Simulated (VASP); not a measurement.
Crystal: Si3N4.

```xyz
28
Lattice="7.7650 0.0000 0.0000 -3.8825 6.7247 0.0000 0.0000 0.0000 5.6275" Properties=species:S:1:pos:R:3 pbc="T T T"
Si    3.6484    0.5481    1.0715
Si    5.4662    2.8856    1.0715
Si    2.5329    3.2911    1.0715
Si   -1.3496    3.4336    3.8852
Si   -0.2341    6.1766    3.8852
Si    1.5837    3.8391    3.8852
Si    0.3090    1.6946    5.5330
Si    2.2604    6.1450    5.5330
Si   -2.5694    5.6097    5.5330
Si    1.3131    1.1150    2.7192
Si    4.1915    5.0301    2.7192
Si    6.1429    0.5797    2.7192
N     0.0000    0.0000    5.4643
N     0.0000    0.0000    2.6506
N     0.0000    4.4831    3.5678
N     3.8825    2.2416    0.7541
N    -1.0254    6.4671    5.5037
N    -1.2055    2.6031    5.5037
N     2.2309    4.3791    5.5037
N     6.1134    2.3456    2.6899
N     2.8571    0.2576    2.6899
N     2.6770    4.1216    2.6899
N     1.0242    2.3846    1.2943
N     1.3053    6.4194    1.2943
N    -2.3295    4.6454    1.2943
N     1.5530    2.0793    4.1081
N     4.9067    4.3401    4.1081
N     5.1878    0.3053    4.1081
```

```yaml
Program: VASP 6.6.1
Task: relaxation of cell and atoms
Functional: r2SCAN
Potentials_or_basis: VASP PAW PBE potentials, release 64 (Si, N)
Cutoff: 600 eV
k_mesh: 4 × 4 × 6
Occupations: gaussian, width 0.01 eV
Spin: no spin polarisation
```

At the start: pressure -3.8 GPa; volume 10.49 Å³/atom.

Task: How do energy, volume and symmetry change on relaxing?

Result: Over 36 steps the energy falls by 216.8 meV/atom and the volume is 10.44 Å³/atom (-0.5 %); space group P31c (No. 159, to 0.1 Å) before and after.

The path:
| step | energy change (eV) | largest force (eV/Å) | pressure (GPa) | volume (Å³) |
| --- | --- | --- | --- | --- |
| 1 | 0.0000 | 4.6588 | -3.80 | 293.85 |
| 2 | -0.4723 | 5.1456 | 13.71 | 283.38 |
| 3 | -4.1613 | 2.1784 | 0.43 | 288.33 |
| 4 | -4.9215 | 2.4731 | 2.97 | 287.55 |
| 5 | -5.1706 | 1.4330 | 1.64 | 287.80 |
| 6 | -5.6455 | 1.1665 | -0.41 | 291.20 |
| 7 | -5.6983 | 0.7690 | -0.09 | 290.37 |
| 8 | -5.9043 | 0.7258 | 0.25 | 291.27 |
| 9 | -5.9054 | 0.6528 | 0.21 | 291.21 |
| 10 | -6.0109 | 0.5034 | -0.01 | 292.19 |
| 11 | -6.0147 | 0.4415 | 0.01 | 292.03 |
| 12 | -6.0440 | 0.2724 | -0.15 | 292.38 |
| 13 | -6.0465 | 0.1688 | -0.13 | 292.30 |
| 14 | -6.0574 | 0.1421 | 0.12 | 292.13 |
| 15 | -6.0575 | 0.1523 | 0.14 | 292.12 |
| 16 | -6.0635 | 0.1010 | 0.03 | 292.30 |
| 17 | -6.0635 | 0.1076 | 0.03 | 292.30 |
| 18 | -6.0672 | 0.0720 | -0.06 | 292.45 |
| 19 | -6.0673 | 0.0933 | -0.08 | 292.49 |
| 20 | -6.0690 | 0.0469 | 0.04 | 292.41 |
| 21 | -6.0690 | 0.0387 | 0.02 | 292.42 |
| 22 | -6.0696 | 0.0419 | 0.02 | 292.44 |
| 23 | -6.0696 | 0.0296 | 0.02 | 292.44 |
| 24 | -6.0698 | 0.0187 | -0.02 | 292.48 |
| 25 | -6.0698 | 0.0184 | -0.03 | 292.48 |
| 26 | -6.0699 | 0.0149 | 0.01 | 292.45 |
| 27 | -6.0699 | 0.0127 | 0.00 | 292.46 |
| 28 | -6.0699 | 0.0070 | 0.00 | 292.45 |
| 29 | -6.0699 | 0.0068 | 0.00 | 292.45 |
| 30 | -6.0700 | 0.0044 | 0.00 | 292.45 |
| 31 | -6.0700 | 0.0044 | 0.00 | 292.45 |
| 32 | -6.0700 | 0.0027 | 0.00 | 292.44 |
| 33 | -6.0700 | 0.0031 | 0.00 | 292.44 |
| 34 | -6.0700 | 0.0022 | 0.00 | 292.44 |
| 35 | -6.0700 | 0.0022 | 0.00 | 292.44 |
| 36 | -6.0700 | 0.0009 | 0.00 | 292.44 |

Final structure:
```
CELL_PARAMETERS angstrom
7.75237 0.00000 0.00000
-3.87618 6.71375 0.00000
0.00000 0.00000 5.61870
ATOMIC_POSITIONS crystal
Si 0.51248 0.08200 0.19299
Si 0.91800 0.43048 0.19299
Si 0.56952 0.48752 0.19299
Si 0.08200 0.51248 0.69299
Si 0.43048 0.91800 0.69299
Si 0.48752 0.56952 0.69299
Si 0.16711 0.25343 0.98516
Si 0.74657 0.91368 0.98516
Si 0.08632 0.83289 0.98516
Si 0.25343 0.16711 0.48516
Si 0.91368 0.74657 0.48516
Si 0.83289 0.08632 0.48516
N 0.00000 0.00000 0.98578
N 0.00000 0.00000 0.48578
N 0.33333 0.66667 0.63761
N 0.66667 0.33333 0.13761
N 0.34470 0.95451 0.96574
N 0.04549 0.39019 0.96574
N 0.60981 0.65530 0.96574
N 0.95451 0.34470 0.46574
N 0.39019 0.04549 0.46574
N 0.65530 0.60981 0.46574
N 0.31818 0.31476 0.23158
N 0.68524 0.00343 0.23158
N 0.99657 0.68182 0.23158
N 0.31476 0.31818 0.73158
N 0.00343 0.68524 0.73158
N 0.68182 0.99657 0.73158
```

Caveat: the PAW data sets were made with another functional, which shifts forces and pressure a little.

Timing: the r2SCAN cell relaxation behind this (28 atoms in its input) took 64 min on one NVIDIA H100 GPU, with one MPI rank of AMD EPYC 7R13 (Zen 3). Command: `mpirun -np 1 vasp_std > vasp.out`. The host and GPU were shared with other jobs.
